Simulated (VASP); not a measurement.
# Br (Fd-3m) in VASP: further runs

The runs below take Br through single point, with PBE.

Program: VASP 6.6.1. These are calculated values, not measurements. Logs are shortened: lines on timing, memory, paths and dates and some standing lists are left out, and cuts for length are marked.

## (1) The cell of the first run

It takes space group Fd-3m (No. 227, cubic). Conventional cell: a = 6.980 Å, b = 6.980 Å, c = 6.980 Å, α = 90.00°, β = 90.00°, γ = 90.00°. Within 4.0 Å of Br (site symmetry -43m) lie 4 Br at 3.02 Å.

## (2) Single point, PBE

The input, INCAR:

```
SYSTEM = Br
PREC = Accurate
ENCUT = 520
EDIFF = 1E-7
ISMEAR = -1
SIGMA = 0.05
LREAL = .FALSE.
LASPH = .TRUE.
NELM = 60
ALGO = Normal
ISIF = 2
LWAVE = .FALSE.
LCHARG = .TRUE.
GGA = PE
LELF = .TRUE.
LVHAR = .TRUE.
NBANDS = 14
```

The input, KPOINTS:

```
regular mesh
0
G
  11 11 11
  0 0 0
```

The input, POSCAR:

```
Br
1.0
    0.0000000000      3.4898314424      3.4898314424
    3.4898314424      0.0000000000      3.4898314424
    3.4898314424      3.4898314424      0.0000000000
Br
2
Direct
    0.0000000000      0.0000000000      0.0000000000
    0.2500000000      0.2500000000      0.2500000000
```

Potentials or basis: VASP PAW PBE potentials, release 64 (Br).

Started as:

```
$ cat potpaw_PBE.64/Br/POTCAR > POTCAR
$ mpirun -np 1 vasp_std > vasp.out
```

OUTCAR:

```text
SYSTEM = Br
   PREC = Accurate
   ENCUT = 520
   EDIFF = 1E-7
   ISMEAR = -1
   LREAL = .FALSE.
   LASPH = .TRUE.
   NELM = 60
   ISIF = 2
   GGA = PE

 ion  position               nearest neighbor table
   1  0.000  0.000  0.000-
   2  0.250  0.250  0.250-

  LATTYP: Found a face centered cubic cell.
 ALAT       =     6.9796628848

  Lattice vectors:

 A1 = (   0.0000000000,   3.4898314424,   3.4898314424)
 A2 = (   3.4898314424,   0.0000000000,   3.4898314424)
 A3 = (   3.4898314424,   3.4898314424,   0.0000000000)

Analysis of symmetry for initial positions (statically):
=====================================================================
 Subroutine PRICEL returns:
 Original cell was already a primitive cell.

 Routine SETGRP: Setting up the symmetry group for a
 face centered cubic supercell.

 Subroutine GETGRP returns: Found 48 space group operations
 (whereof 24 operations were pure point group operations)
 out of a pool of 48 trial point group operations.

The static configuration has the point symmetry T_d .
 The point group associated with its full space group is O_h .

Analysis of symmetry for dynamics (positions and initial velocities):
=====================================================================
 Subroutine PRICEL returns:
 Original cell was already a primitive cell.

 Routine SETGRP: Setting up the symmetry group for a
 face centered cubic supercell.

 Subroutine GETGRP returns: Found 48 space group operations
 (whereof 24 operations were pure point group operations)
 out of a pool of 48 trial point group operations.

The dynamic configuration has the point symmetry T_d .
 The point group associated with its full space group is O_h .

 Subroutine INISYM returns: Found 48 space group operations
 (whereof 24 operations are pure point group operations),
 and found     1 'primitive' translations

----------------------------------------------------------------------------------------

                                     Primitive cell

  volume of cell :      85.0048

  direct lattice vectors                    reciprocal lattice vectors
     0.000000000  3.489831442  3.489831442    -0.143273395  0.143273395  0.143273395
     3.489831442  0.000000000  3.489831442     0.143273395 -0.143273395  0.143273395
     3.489831442  3.489831442  0.000000000     0.143273395  0.143273395 -0.143273395

  length of vectors
     4.935366956  4.935366956  4.935366956     0.248156800  0.248156800  0.248156800

  position of ions in fractional coordinates (direct lattice)
     0.000000000  0.000000000  0.000000000
     0.250000000  0.250000000  0.250000000

  ion indices of the primitive-cell ions
   primitive index   ion index
                 1           1
                 2           2

----------------------------------------------------------------------------------------

 KPOINTS: regular mesh

Automatic generation of k-mesh.
 Grid dimensions read from file:
 generate k-points for:   11   11   11

 Generating k-lattice:

  Cartesian coordinates                     Fractional coordinates (reciprocal lattice)
    -0.013024854  0.013024854  0.013024854     0.090909091  0.000000000  0.000000000
     0.013024854 -0.013024854  0.013024854     0.000000000  0.090909091  0.000000000
     0.013024854  0.013024854 -0.013024854     0.000000000  0.000000000  0.090909091

  Length of vectors
     0.022559709  0.022559709  0.022559709

  Shift w.r.t. Gamma in fractional coordinates (k-lattice)
     0.000000000  0.000000000  0.000000000

 Subroutine IBZKPT returns following result:
 ===========================================

 Found     56 irreducible k-points:

 Following reciprocal coordinates:
            Coordinates               Weight
  0.000000  0.000000  0.000000      1.000000
  0.090909  0.000000  0.000000      8.000000
  0.181818  0.000000  0.000000      8.000000
  0.272727  0.000000  0.000000      8.000000
  0.363636  0.000000  0.000000      8.000000
  0.454545  0.000000  0.000000      8.000000
[... 16 lines left out ...]
 -0.272727  0.181818  0.000000     24.000000
 -0.181818  0.181818  0.000000     12.000000
 [... further k-points ...]
   k-points           NKPTS =     56   k-points in BZ     NKDIM =     56   number of bands    NBANDS=     14
   number of dos      NEDOS =    301   number of ions     NIONS =      2
   total plane-waves  NPLWV =  64000
   dimension x,y,z NGX =    40 NGY =   40 NGZ =   40
   dimension x,y,z NGXF=    80 NGYF=   80 NGZF=   80
   ions per type =               2
   NGX,Y,Z   is equivalent  to a cutoff of  13.47, 13.47, 13.47 a.u.
   NGXF,Y,Z  is equivalent  to a cutoff of  26.95, 26.95, 26.95 a.u.
 SYSTEM =  Br
   PREC   = accura    normal or accurate (medium, high low for compatibility)
   ISTART =      0    job   : 0-new  1-cont  2-samecut
   ICHARG =      2    charge: 1-file 2-atom 10-const
   ISPIN  =      1    spin polarized calculation?
   LNONCOLLINEAR =      F non collinear calculations
   LSORBIT =      F    spin-orbit coupling
   LASPH  =      T    aspherical Exc in radial PAW
   ENCUT  =  520.0 eV  38.22 Ry    6.18 a.u.   9.18  9.18  9.18*2*pi/ulx,y,z
   NELM   =     60;   NELMIN=  2; NELMDL= -5     # of ELM steps
   EDIFF  = 0.1E-06   stopping-criterion for ELM
   LREAL  =      F    real-space projection
   EDIFFG = 0.1E-05   stopping-criterion for IOM
   NSW    =      0    number of steps for IOM
   IBRION =     -1    ionic relax: 0-MD 1-quasi-New 2-CG
   NFREE  =      0    steps in history (QN), initial steepest desc. (CG)
   ISIF   =      2    stress and relaxation
   ISYM   =      2    0-nonsym 1-usesym 2-fastsym
   POTIM  = 0.5000    time-step for ionic-motion
   TEBEG  =    0.0;   TEEND  =   0.0 temperature during run
   PSTRESS=    0.0 pullay stress
   NELECT =      14.0000    total number of electrons
   NUPDOWN=      -1.0000    fix difference up-down
   EMIN   =  10.00;   EMAX   =-10.00  energy-range for DOS
   EFERMI =   0.00;   METHOD = LEGACY
   ISMEAR =    -1;   SIGMA  =   0.05  broadening in eV -4-tet -1-fermi 0-gaus
   EFERMI_NEDOS =   21; number of points for ismear=-14 and -15
   IALGO  =     38    algorithm
   IMIX   =      4    mixing-type and parameters
     AMIX     =   0.40;   BMIX     =  1.00
     AMIX_MAG =   1.60;   BMIX_MAG =  1.00
  volume/ion in A,a.u.               =      42.50       286.82
  Fermi-wavevector in a.u.,A,eV,Ry     =   0.897366  1.695776 10.956311  0.805266
  Thomas-Fermi vector in A             =   2.019941
   LORBIT       =      0    0 simple, 1 ext, 2 COOP (PROOUT), +10 PAW based schemes
   GGA     = PE    functional components
   LHFCALC =     F    Hartree Fock is set to
   AEXX    =    0.0000 exact exchange contribution
   IVDW    =     0    specifies the selected vdW correction
   LEPSILON=     F    determine dielectric tensor
   LRPA    =     F    only Hartree local field effects (RPA)
 non-spin polarized calculation
  energy-cutoff  :      520.00
  volume of cell :       85.00
 maximum number of plane-waves:      2303
 NGX is ok and might be reduce to    40

 number of electron      13.9999997 magnetization

 Free energy of the ion-electron system (eV)
  ---------------------------------------------------
  ext. energy  EPLUGINS =         0.00000000
  ---------------------------------------------------
  free energy    TOTEN  =        -2.02539353 eV

  energy without entropy =       -1.98405542  energy(sigma->0) =       -2.00472447

 E-fermi :  -1.2392     XC(G=0):  -6.8194

 val. band max:       -1.2429126394   @ k =  -0.2727   0.1818   0.0000
 cond. band min:      -1.2301090122   @ k =  -0.2727   0.3636   0.0909
 fundamental gap:      0.0128036272
 Fermi energy:        -1.2392005192

 k-point     1 :       0.0000    0.0000    0.0000
  band No.  band energies     occupation
      1     -16.3065      2.00000
      2     -14.2961      2.00000
      3      -3.9483      2.00000
      4      -3.9483      2.00000
      5      -3.9483      2.00000
      6      -2.1113      2.00000
      7      -2.1113      2.00000
      8      -2.1113      2.00000
      9       3.9809      0.00000
     10       7.8607      0.00000
     11       7.8607      0.00000
     12       9.2666      0.00000
     13       9.2666      0.00000
     14       9.2666      0.00000

 k-point     2 :       0.0909    0.0000    0.0000
  band No.  band energies     occupation
      1     -16.2805      2.00000
      2     -14.3332      2.00000
      3      -3.9871      2.00000
      4      -3.9871      2.00000
      5      -3.9811      2.00000
      6      -2.0776      2.00000
      7      -2.0587      2.00000
      8      -2.0587      2.00000
      9       4.1489      0.00000
     10       7.6933      0.00000
     11       7.6933      0.00000
     12       9.1096      0.00000
     13       9.6170      0.00000
     14       9.6170      0.00000

 k-point     3 :       0.1818    0.0000    0.0000
  band No.  band energies     occupation
      1     -16.2056      2.00000
      2     -14.4373      2.00000
      3      -4.0818      2.00000
      4      -4.0818      2.00000
      5      -4.0757      2.00000
      6      -1.9654      2.00000
      7      -1.9275      2.00000
      8      -1.9275      2.00000
      9       4.5944      0.00000
     10       7.4646      0.00000
     11       7.4646      0.00000
     12       8.8006      0.00000
     13      10.3134      0.00000
     14      10.3350      0.00000

 k-point     4 :       0.2727    0.0000    0.0000
  band No.  band energies     occupation
      1     -16.0931      2.00000
      2     -14.5877      2.00000
      3      -4.2074      2.00000
      4      -4.1904      2.00000
      5      -4.1904      2.00000
      6      -1.7782      1.99996
      7      -1.7726      1.99995
      8      -1.7726      1.99995
      9       5.1669      0.00000
     10       7.3817      0.00000
     11       7.3817      0.00000
     12       8.3196      0.00000
     13       9.6909      0.00000
     14      10.5101      0.00000

 k-point     5 :       0.3636    0.0000    0.0000
  band No.  band energies     occupation
      1     -15.9667      2.00000
      2     -14.7482      2.00000
      3      -4.3306      2.00000
      4      -4.2788      2.00000
      5      -4.2788      2.00000
      6      -1.6432      1.99938
      7      -1.6432      1.99938
      8      -1.5719      1.99742
      9       5.7092      0.00000
     10       7.4666      0.00000
     11       7.4666      0.00000
[... 276 lines left out ...]
 k-point    22 :      -0.3636    0.1818    0.0000
  band No.  band energies     occupation
      1     -15.8078      2.00000
      2     -14.9383      2.00000
      3      -4.7998      2.00000
      4      -4.3868      2.00000
      5      -3.7952      2.00000
      6      -2.0040      2.00000
      7      -1.4713      1.98091
      8      -1.1319      0.20942
      9       5.9129      0.00000
     10       6.7930      0.00000
     11       7.3303      0.00000
     12       8.1539      0.00000
     13      10.3092      0.00000
     14      10.3985      0.00000

 k-point    23 :      -0.2727    0.1818    0.0000
  band No.  band energies     occupation
      1     -15.9247      2.00000
      2     -14.7992      2.00000
      3      -4.7072      2.00000
      4      -4.2851      2.00000
      5      -3.8399      2.00000
      6      -2.0135      2.00000
      7      -1.6227      1.99907
      8      -1.2429      1.03710
      9       5.7298      0.00000
     10       7.0612      0.00000
     11       7.0724      0.00000
     12       8.3810      0.00000
     13      10.0222      0.00000
     14      10.5363      0.00000

 k-point    24 :      -0.1818    0.1818    0.0000
  band No.  band energies     occupation
      1     -16.0503      2.00000
      2     -14.6427      2.00000
      3      -4.5363      2.00000
      4      -4.1749      2.00000
      5      -3.9042      2.00000
      6      -2.0369      2.00000
      7      -1.7850      1.99996
      8      -1.4251      1.95255
      9       5.3498      0.00000
     10       6.9930      0.00000
     11       7.2749      0.00000
     12       8.9466      0.00000
     13       9.7218      0.00000
     14      10.4641      0.00000

 [... further k-points ...]

------------------------ aborting loop because EDIFF is reached ----------------------------------------

  FORCE on cell =-STRESS in cart. coord.  units (eV):
  Direction    XX          YY          ZZ          XY          YZ          ZX
  --------------------------------------------------------------------------------------
  -------------------------------------------------------------------------------------
  Total        0.0911423      0.0911423      0.0911423      0.0000000      0.0000000      0.0000000
  in kB        1.7178587      1.7178587      1.7178587      0.0000000      0.0000000      0.0000000
  external PRESSURE =       1.7178587 kB  Pullay stress =       0.0000000 kB

 VOLUME and BASIS-vectors are now :
 -----------------------------------------------------------------------------
  energy-cutoff  :      520.00
  volume of cell :       85.00
      direct lattice vectors                 reciprocal lattice vectors
     0.000000000  3.489831442  3.489831442    -0.143273395  0.143273395  0.143273395
     3.489831442  0.000000000  3.489831442     0.143273395 -0.143273395  0.143273395
     3.489831442  3.489831442  0.000000000     0.143273395  0.143273395 -0.143273395

 POSITION                                       TOTAL-FORCE (eV/Angst)
 -----------------------------------------------------------------------------------
      0.00000      0.00000      0.00000         0.000000      0.000000      0.000000
      1.74492      1.74492      1.74492        -0.000000     -0.000000     -0.000000
 -----------------------------------------------------------------------------------
    total drift:                               -0.000000      0.000000      0.000000

  FREE ENERGIE OF THE ION-ELECTRON SYSTEM (eV)
  ---------------------------------------------------
  free  energy   TOTEN  =        -2.0253935339 eV

  energy  without entropy=       -1.9840554154  energy(sigma->0) =       -2.00472447
```

Wall time 48 s (1 thread of Intel Xeon Platinum 8488C (Sapphire Rapids), shared host); peak memory 0.25 GiB.

Results:

* Free energy: -2.0254 eV
* Pressure: 0.2 GPa
* Band gap on the k mesh: zero (bands 7 and 8 overlap by 1.20 eV)

Levels at points of the mesh, in eV from the Fermi level:
| k point | band 4 | band 5 | band 6 | band 7 | band 8 | band 9 | band 10 | band 11 |
| --- | --- | --- | --- | --- | --- | --- | --- | --- |
| (0.00, 0.00, 0.00) | -2.71 | -2.71 | -0.87 | -0.87 | -0.87 | 5.22 | 9.10 | 9.10 |

## (3) Single point, PBE

This run uses another cell than the first one, of 43.36 Å³/atom.

The input, INCAR:

```
PREC = Accurate
ENCUT = 520
EDIFF = 1E-6
ISMEAR = -1
SIGMA = 0.05
LREAL = F
LASPH = T
NELM = 100
ALGO = Normal
ISIF = 2
LWAVE = F
LCHARG = F
GGA = PE
NBANDS = 14
```

The input, KPOINTS:

```
Automatic mesh
0
Gamma
  11 11 11
```

The input, POSCAR:

```
Br
1.0
    0.0000000000      3.5131754905      3.5131754905
    3.5131754905      0.0000000000      3.5131754905
    3.5131754905      3.5131754905      0.0000000000
Br
2
Direct
    0.0000000000      0.0000000000      0.0000000000
    0.2500000000      0.2500000000      0.2500000000
```

Potentials or basis: VASP PAW PBE potentials, release 64 (Br).

Started as:

```
$ cat potpaw_PBE.64/Br/POTCAR > POTCAR
$ mpirun -np 1 vasp_std > vasp.out
```

Wall time 61 s (1 thread of Intel Xeon 8481C, shared host); peak memory 0.25 GiB.

It converged, with:

```
Free energy            : -2.0256 eV
Pressure               : -0.1 GPa
Band gap on the k mesh : zero (bands 7 and 8 overlap by 1.15 eV)
```

Levels at points of the mesh, in eV from the Fermi level:
```csv
k point,band 5,band 6,band 7,band 8,band 9,band 10
"(0.00, 0.00, 0.00)",-2.63,-0.84,-0.84,-0.84,5.25,9.14
```

## (4) Single point, PBE

This run uses another cell than the first one, of 42.93 Å³/atom.

The input, INCAR:

```
PREC = Accurate
ENCUT = 520
EDIFF = 1E-6
ISMEAR = -1
SIGMA = 0.05
LREAL = False
LASPH = True
NELM = 80
ALGO = Normal
ISIF = 2
LWAVE = False
LCHARG = False
GGA = PE
NBANDS = 14
```

The input, KPOINTS:

```
Automatic mesh
0
Gamma
  12 12 12
```

The input, POSCAR:

```
Br
1.0
    0.0000000000      3.5015423739      3.5015423739
    3.5015423739      0.0000000000      3.5015423739
    3.5015423739      3.5015423739      0.0000000000
Br
2
Direct
    0.0000000000      0.0000000000      0.0000000000
    0.2500000000      0.2500000000      0.2500000000
```

Started as:

```
$ cat potpaw_PBE.64/Br/POTCAR > POTCAR
$ mpirun -np 1 vasp_std > vasp.out
```

Wall time 57 s (1 thread of Intel Xeon 8481C, shared host); peak memory 0.26 GiB.

It converged, with:

```yaml
Free_energy: -2.0259 eV
Pressure: 0.0 GPa
Band_gap_on_the_k_mesh: zero (bands 7 and 8 overlap by 1.20 eV)
```

Levels at points of the mesh, in eV from the Fermi level:
```tsv
k point	band 4	band 5	band 6	band 7	band 8	band 9	band 10	band 11
(0.00, 0.00, 0.00)	-2.67	-2.67	-0.85	-0.85	-0.85	5.23	9.12	9.12
(0.50, 0.00, 0.00)	-3.05	-3.05	-0.32	-0.32	-0.18	7.63	7.83	8.90
(0.50, 0.50, 0.00)	-3.45	-1.81	-1.81	0.34	0.34	7.15	7.15	10.63
```

## (5) Single point, PBE

This run uses another cell than the first one, of 42.93 Å³/atom.

The input, INCAR:

```
ALGO     = Normal         # electronic algorithm
EDIFF    = 1E-6           # SCF threshold, eV
ENCUT    = 520            # plane-wave cutoff, eV
GGA      = PE             # functional
ISIF     = 2              # what is computed and relaxed
ISMEAR   = -1             # smearing method
LASPH    = T              # aspherical terms in the spheres
LCHARG   = T              # write CHGCAR
LELF     = T              # ELF
LREAL    = F              # projectors in reciprocal space
LVHAR    = T            
LWAVE    = F              # write WAVECAR
NBANDS   = 14             # bands
NELM     = 100            # most SCF steps
PREC     = Accurate       # precision mode
SIGMA    = 0.05           # smearing width, eV
```

The input, KPOINTS:

```
k-points
0
Gamma
  11 11 11
```

POSCAR is that of step 4.

Started as:

```
$ cat potpaw_PBE.64/Br/POTCAR > POTCAR
$ mpirun -np 1 vasp_std > vasp.out
```

Run time: 31 s. Hardware: 1 thread of Intel Xeon 8481C, shared host; peak memory 0.25 GiB.

Results (log left out):

```yaml
Free_energy: -2.0259 eV
Pressure: 0.0 GPa
Band_gap_on_the_k_mesh: zero (bands 7 and 8 overlap by 1.18 eV)
```

Levels at points of the mesh, in eV from the Fermi level:
```
           k point  band 5  band 6  band 7  band 8  band 9  band 10
(0.00, 0.00, 0.00)   -2.67   -0.85   -0.85   -0.85    5.23     9.12
```

## (6) Summary

```csv
cell,k mesh,gap on the mesh (eV),pressure (GPa)
"a = 4.935 Å, angles 60.0°, 2 atoms",11 × 11 × 11,none,0.2
"a = 4.968 Å, angles 60.0°, 2 atoms",11 × 11 × 11,none,-0.1
"a = 4.952 Å, angles 60.0°, 2 atoms",12 × 12 × 12,none,0.0
"a = 4.952 Å, angles 60.0°, 2 atoms",11 × 11 × 11,none,0.0
```

Alike in all rows: task single point; level PBE; potentials or basis VASP PAW PBE potentials, release 64 (Br); no spin polarisation; cutoff (eV) 520; smearing fermi-dirac 0.05 eV.

Total energies depend on the potentials used, so only differences within one code and one set of settings carry meaning.
